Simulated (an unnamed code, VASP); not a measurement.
## Two plane-wave programs on MgSe

File INCAR:

```
SYSTEM = MgSe
  PREC = Accurate
  ENCUT = 600
  EDIFF = 1E-6
  ISMEAR = 0
  SIGMA = 0.02
  LREAL = .False.
  LASPH = .True.
  NELM = 120
  ALGO = Normal
  ISIF = 2
  LWAVE = .False.
  LCHARG = .False.
  GGA = RP
  NBANDS = 16
  GGA_COMPAT = .False.
```

The input KPOINTS:

```
regular mesh
0
Gamma
  6 6 6
  0 0 0
```

Contents of POSCAR:

```
MgSe
1.0
    4.6015981123      0.0000000000      0.0000000000
    0.0000000000      4.6015981123      0.0000000000
    0.0000000000      0.0000000000      5.0090984550
Mg Se
2 2
Direct
    0.0000000000      0.0000000000      0.0000000000
    0.5000000000      0.5000000000      0.0000000000
    0.5000000000      0.0000000000      0.7472467898
    0.0000000000      0.5000000000      0.2527532102
```

Input for the unnamed code:

```yaml
crystal:
  lattice:
    - [4.6015981123, 0.0, 0.0]
    - [0.0, 4.6015981123, 0.0]
    - [0.0, 0.0, 5.009098455]
  atoms:
    - { symbol: Mg, position: [0.0, 0.0, 0.0] }
    - { symbol: Mg, position: [0.5, 0.5, 0.0] }
    - { symbol: Se, position: [0.5, 0.0, 0.7472467898] }
    - { symbol: Se, position: [0.0, 0.5, 0.2527532102] }
kpoints:
  mp_grid: { grid: [6, 6, 6] }
hamiltonian:
  xc: rpbe
scf:
  occupations: { method: gaussian, width: 0.02 }
  mixing: { preconditioner: kerker_dos }
output:
  forces: true
  eigenvalues: true
  stress: true
```

Alike in both runs: task single point; functional RPBE; k mesh 6 × 6 × 6; occupations gaussian, width 0.02 eV; no spin polarisation.

|  | VASP | unnamed code |
| --- | --- | --- |
| version | VASP 6.6.1 | unnamed code |
| potentials or method | VASP PAW PBE potentials, release 64 (Mg, Se) | scalar-relativistic, plane waves, PAW |
| plane-wave cutoff (eV) | 600 | 420 |
| valence electrons in the cell | 16 | 52 |

|  | VASP | unnamed code | unnamed code less VASP |
| --- | --- | --- | --- |
| gap on the k mesh at the Fermi level (eV) | 2.42 | 2.44 | +0.014 |
| pressure (GPa) | 1.4 | 1.5 | +0.10 |
| traceless stress, the component that is largest in VASP (GPa) | -0.04 | -0.12 | -0.077 |
| rms of the force components (eV/Å) | 0.021 | 0.025 | +0.0036 |

VASP's potentials were made for PBE, not for RPBE. Atom by atom the forces differ by 0.004 eV/Å (rms over components). The functional is the same, so the differences come from potentials, cutoffs and numerics. VASP's potentials hold 16 valence electrons a cell and the unnamed code's 52, so a difference there can come from the potentials and not from the codes.

How long it took:

|  | unnamed code | VASP |
| --- | --- | --- |
| wall time | 7.1 s | not given |
| run on | 1 thread | 1 core |
| processor | Intel Xeon at 2.7 GHz | Intel Xeon 8259CL |
| launch command | `dft run input.yaml --threads 1 --pin off --max-ram 2560MiB --backend cpu --events-out ev --progress --plain --runs-dir out` | `mpirun -np 1 vasp_std > vasp.out` |

Each time is that of a single run on a shared host, so it is rough. A time includes anything else that the run computed. The unnamed code was a development build. These times show the scale of the cost.
